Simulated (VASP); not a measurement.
A run of VASP 6.6.1 is set up as follows.

File POSCAR:

```
Fe
1.0
   -1.4455000000      1.4455000000      1.4455000000
    1.4455000000     -1.4455000000      1.4455000000
    1.4455000000      1.4455000000     -1.4455000000
Fe
1
Direct
    0.0000000000      0.0000000000      0.0000000000
```

INCAR.step1

```
ALGO     = Normal         # electronic algorithm
EDIFF    = 1E-5           # SCF threshold, eV
ENCUT    = 660            # plane-wave cutoff, eV
GGA      = PE             # functional
GGA_COMPAT= F            
ISMEAR   = -1             # smearing method
ISPIN    = 2              # spin polarisation
LASPH    = T              # aspherical terms in the spheres
LCHARG   = F              # write CHGCAR
LMAXMIX  = 4              # l up to which the mixer works
LREAL    = F              # projectors in reciprocal space
LWAVE    = T              # write WAVECAR
MAGMOM   = 4              # initial moments
NBANDS   = 14             # bands
NELM     = 200            # most SCF steps
PREC     = Accurate       # precision mode
SIGMA    = 0.003          # smearing width, eV
```

The input INCAR.step2:

```
ALGO     = Normal         # electronic algorithm
EDIFF    = 1E-6           # SCF threshold, eV
ENCUT    = 660            # plane-wave cutoff, eV
GGA_COMPAT= F            
ISIF     = 2              # what is computed and relaxed
ISMEAR   = -1             # smearing method
ISPIN    = 2              # spin polarisation
ISTART   = 1            
LASPH    = T              # aspherical terms in the spheres
LCHARG   = T              # write CHGCAR
LELF     = T              # ELF
LMAXMIX  = 4              # l up to which the mixer works
LMIXTAU  = T            
LORBIT   = 11             # projections on sites
LREAL    = F              # projectors in reciprocal space
LVHAR    = T            
LWAVE    = F              # write WAVECAR
MAGMOM   = 4              # initial moments
METAGGA  = R2SCAN         # meta-GGA
NBANDS   = 14             # bands
NELM     = 200            # most SCF steps
PREC     = Accurate       # precision mode
SIGMA    = 0.003          # smearing width, eV
```

The input KPOINTS:

```
k-points
0
Gamma
  11 11 11
```

Potentials or basis: VASP PAW PBE potentials, release 64 (Fe).

The run is started by

```sh
$ cat potpaw_PBE.64/Fe/POTCAR > POTCAR
$ cp INCAR.step1 INCAR
$ mpirun -np 1 vasp_std > vasp.out
$ cp INCAR.step2 INCAR
$ mpirun -np 1 vasp_std > vasp.out
```

(1) Predict the net moment.

(2) Predict the pressure.

(3) Predict the site moments.

## Answers

(1) 2.61 μB per cell.

(2) -6.5 GPa.

(3) Fe +2.69 μB.

Caveat: the cell stands under tension; the PAW data sets were made with another functional, which shifts forces and pressure a little.

The r2SCAN single point behind this took 98 s of wall time on one MPI rank of Intel Xeon 8481C. The host was shared with other jobs.
